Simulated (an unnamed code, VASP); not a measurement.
**Two plane-wave programs on Sr3Zn2H**

```
Sr Zn H
1.0
     6.18227    0.00000    0.00000
     0.00000    6.18227    0.00000
     0.00000    0.00000    3.86400
Sr Zn H
3 2 1
Direct
  0.00000 0.50000 0.00000
  0.50000 0.00000 0.00000
  0.00000 0.00000 0.00000
  0.50000 0.50000 0.50000
  0.50000 0.50000 0.00000
  0.00000 0.00000 0.50000
```

Alike in both runs: task relaxation of cell and atoms; functional PBE; k mesh 4 × 4 × 4; occupations gaussian, width 0.1 eV; no spin polarisation.

|  | VASP | unnamed code |
| --- | --- | --- |
| version | VASP 6.6.1 | unnamed code |
| potentials or method | VASP PAW PBE potentials, release 64 (Sr_sv, Zn, H), cutoff 600 eV | scalar-relativistic, plane waves, PAW |
| valence electrons in the cell | 55 | 55 |

|  | VASP | unnamed code | unnamed code less VASP |
| --- | --- | --- | --- |
| gap on the k mesh at the Fermi level, each at its own relaxed structure (eV) | none | none | - |
| relaxed volume (Å³/atom) | 38.91 | 38.30 | -0.614 |
| relaxed cell length with the largest relative difference (Å) | 7.106 | 7.062 | -0.0439 |

A gap of «none» marks a metal or a gap that the smearing closes.

The k mesh is coarse, so the values compare programs but aren't converged. Noted on VASP's run: the volume moved by over 15 %.

Wall times: PBE cell relaxation in the unnamed code, 61 s on one thread of Arm Neoverse V2. The times give a sense of scale, and aren't a controlled comparison. The hosts were shared with other jobs. The unnamed code was a development build.
